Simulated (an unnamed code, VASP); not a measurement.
**GaN: VASP beside the unnamed code**

INCAR

```
SYSTEM = GaN
ALGO = Normal
DIPOL = 0.5 0.5 0.648
EDIFF = 1E-6
ENCUT = 520
GGA = PS
GGA_COMPAT = .False.
IDIPOL = 3
ISIF = 2
ISMEAR = 0
IVDW = 12
LASPH = .True.
LCHARG = .False.
LDIPOL = .True.
LREAL = .False.
LWAVE = .False.
NBANDS = 16
NELM = 120
NELMDL = -8
PREC = Accurate
SIGMA = 0.04
```

File KPOINTS:

```
k-points
0
Gamma
  12 12 1
  0 0 0
```

Contents of POSCAR:

```
GaN
1.0
    3.2096704761      0.0000000000      0.0000000000
   -1.6048352381      2.7796561701      0.0000000000
    0.0000000000      0.0000000000     21.5600000000
Ga N
1 1
Direct
    0.3333333333      0.6666666667      0.6471801827
    0.0000000000      0.0000000000      0.6484114572
```

Input for the unnamed code:

```yaml
crystal:
  lattice:
    - [3.2096704761, 0.0, 0.0]
    - [-1.6048352381, 2.7796561701, 0.0]
    - [0.0, 0.0, 21.56]
  atoms:
    - { symbol: Ga, position: [0.3333333333, 0.6666666667, 0.6471801827] }
    - { symbol: "N", position: [0.0, 0.0, 0.6484114572] }
basis:
  ecutwfc: 420
kpoints:
  mp_grid: { grid: [12, 12, 1] }
hamiltonian:
  xc: pbesol
  dispersion: d3bj
scf:
  occupations: { method: gaussian, width: 0.04 }
  n_extra_bands: 6
  max_iter: 160
output:
  forces: true
  eigenvalues: true
efield:
  axis: 3
  dipole_correction: true
```

Alike in both runs: task single point; functional PBEsol; dispersion D3(BJ); k mesh 12 × 12 × 1; occupations gaussian, width 0.04 eV; no spin polarisation.

|  | VASP | unnamed code |
| --- | --- | --- |
| version | VASP 6.6.1 | unnamed code |
| potentials or method | VASP PAW PBE potentials, release 64 (Ga_d, N), cutoff 520 eV | scalar-relativistic, plane waves, PAW |
| valence electrons in the cell | 18 | 18 |

VASP gave:

| Property | Result |
| --- | --- |
| gap on the k mesh at the Fermi level (eV) | 2.18 |
| least direct gap on the mesh (eV) | 2.50 |
| rms of the force components (eV/Å) | 0.060 |

Question: What did the unnamed code give for the same quantities?

Answer: gap on the k mesh at the Fermi level (eV): 2.18; least direct gap on the mesh (eV): 2.48; rms of the force components (eV/Å): 0.059.

VASP's potentials were made for PBE, not for PBEsol. Atom by atom the forces differ by 0.001 eV/Å (rms over components).

How long it took:

|  | VASP | unnamed code |
| --- | --- | --- |
| wall time | not given | 5.1 s |
| run on | 1 core | 2 threads |
| processor | AMD EPYC 7R43 (Zen 3) | Intel Xeon Platinum 8259CL (Skylake/Cascade Lake) |
| launch command | `mpirun -np 1 vasp_std > vasp.out` | `dft run input.yaml --threads 2 --pin off --max-ram 5120MiB --backend cpu --events-out ev --progress --plain --runs-dir out` |

Each run was timed once on a shared host, so it is rough. A time includes anything else that the run computed. The unnamed code was a development build. These times show the scale of the cost.
